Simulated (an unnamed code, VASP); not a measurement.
Two plane-wave programs on Ga3SbAs2

The input INCAR:

```
SYSTEM = Ga3SbAs2
  PREC = Accurate
  ENCUT = 600
  EDIFF = 1E-6
  ISMEAR = 0
  SIGMA = 0.1
  LREAL = .FALSE.
  LASPH = .TRUE.
  NELM = 100
  ALGO = Normal
  ISIF = 3
  LWAVE = .FALSE.
  LCHARG = .FALSE.
  GGA = PE
  IBRION = 2
  NSW = 90
  EDIFFG = -0.04
```

File KPOINTS:

```
regular mesh
0
G
  6 6 6
  0 0 0
```

Contents of POSCAR:

```
Ga3SbAs2
1.0
   -1.9887365900      1.9887365900      8.4374947600
    1.9887365900     -1.9887365900      8.4374947600
    1.9887365900      1.9887365900     -8.4374947600
Ga Sb As
3 1 2
Direct
    0.6666666700      0.6666666700      0.0000000000
    0.3333333300      0.3333333300      0.0000000000
    0.0000000000      0.0000000000      0.0000000000
    0.7500000000      0.2500000000      0.5000000000
    0.4166666700      0.9166666700      0.5000000000
    0.0833333300      0.5833333300      0.5000000000
```

Input for the unnamed code:

```yaml
crystal:
  lattice:
    - [-1.98873659, 1.98873659, 8.43749476]
    - [1.98873659, -1.98873659, 8.43749476]
    - [1.98873659, 1.98873659, -8.43749476]
  atoms:
    - { symbol: Ga, position: [0.66666667, 0.66666667, 0.0] }
    - { symbol: Ga, position: [0.33333333, 0.33333333, 0.0] }
    - { symbol: Ga, position: [0.0, 0.0, 0.0] }
    - { symbol: Sb, position: [0.75, 0.25, 0.5] }
    - { symbol: As, position: [0.41666667, 0.91666667, 0.5] }
    - { symbol: As, position: [0.08333333, 0.58333333, 0.5] }
basis:
  ecutwfc: 420
kpoints:
  mp_grid: { grid: [6, 6, 6] }
hamiltonian:
  xc: pbe
scf:
  occupations: { method: gaussian, width: 0.1 }
  lower_state_search: "off"
output:
  forces: true
  stress: true
  eigenvalues: true
relax:
  adjacent_minimum: "off"
  f_tol: 0.04
  max_steps: 70
  cell: { stress_tol: 0.4 }
```

Alike in both runs: task relaxation of cell and atoms; functional PBE; k mesh 6 × 6 × 6; occupations gaussian, width 0.1 eV; no spin polarisation.

|  | VASP | unnamed code |
| --- | --- | --- |
| version | VASP 6.6.1 | unnamed code |
| potentials or method | VASP PAW PBE potentials, release 64 (Ga_d, Sb, As) | scalar-relativistic, plane waves, PAW |
| plane-wave cutoff (eV) | 600 | 420 |
| valence electrons in the cell | 54 | 84 |

VASP gave:

```
gap on the k mesh at the Fermi level, each at its own relaxed structure (eV)  : none
relaxed volume (Å³/atom)                                                      : 25.89
relaxed length of the cell vector where the two differ most in proportion (Å) : 9.332
```

Problem. What did the unnamed code give for the same quantities?

Solution. gap on the k mesh at the Fermi level, each at its own relaxed structure (eV): none; relaxed volume (Å³/atom): 25.88; relaxed length of the cell vector where the two differ most in proportion (Å): 9.318.

A gap of «none» marks a metal or a gap that the smearing closes. VASP's potentials hold 54 valence electrons a cell and the unnamed code's 84, so a difference there can come from the potentials and not from the codes.

The k mesh is coarse, so the values compare programs but aren't converged. Spin-orbit coupling is off throughout. Noted on VASP's run: the volume moved by over 15 %.

Time and hardware:

- unnamed code: 48 s of wall time on 1 thread of an Intel Xeon 6975P-C (Granite Rapids), started by `dft run input.yaml --threads 1 --pin off --max-ram 2560MiB --backend cpu --events-out ev --progress --plain --runs-dir out`.

Each time is that of a single run on a host shared with other jobs, which can slow it. The unnamed code's time covers its whole relaxation, of 4 steps. The unnamed code was a development build. These times show the scale of the cost.
